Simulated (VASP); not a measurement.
A run of VASP 6.6.1 is set up as follows.

The input INCAR:

```
PREC = Accurate
ENCUT = 600
EDIFF = 1E-6
ISMEAR = -1
SIGMA = 0.05
LREAL = False
LASPH = True
NELM = 60
ALGO = Normal
ISIF = 4
LWAVE = False
LCHARG = False
GGA = PE
IBRION = 2
NSW = 50
EDIFFG = -0.005
```

File KPOINTS:

```
regular mesh
0
Gamma
  11 11 11
```

The input POSCAR:

```
Ca2B
1.0
    1.7478269308     -1.0091083490      5.8370106173
    0.0000000000      2.0182166980      5.8370106173
   -1.7478269308     -1.0091083490      5.8370106173
B Ca
1 2
Direct
    0.0000000000      0.0000000000      0.0000000000
    0.2589534148      0.2589534148      0.2589534148
    0.7410465852      0.7410465852      0.7410465852
```

Potentials or basis: VASP PAW PBE potentials, release 64 (B, Ca_sv).

Launch:

```console
$ cat potpaw_PBE.64/B/POTCAR potpaw_PBE.64/Ca_sv/POTCAR > POTCAR
$ mpirun -np 1 vasp_std > vasp.out
```

Question: Estimate the band gap on the k mesh.

Answer: Zero (an odd number of electrons rules out a gap without spin polarisation).

Forces in eV/Å, atoms in the order of the input:
```
B    0.000  0.000  0.000
Ca   0.000  0.000  0.002
Ca   0.000  0.000 -0.002
```

The PBE cell relaxation behind this (3 atoms in its input) took 32 min (wall time) on one MPI rank of Intel Xeon 6975P-C (Granite Rapids). The host was shared with other jobs, which can slow a run.
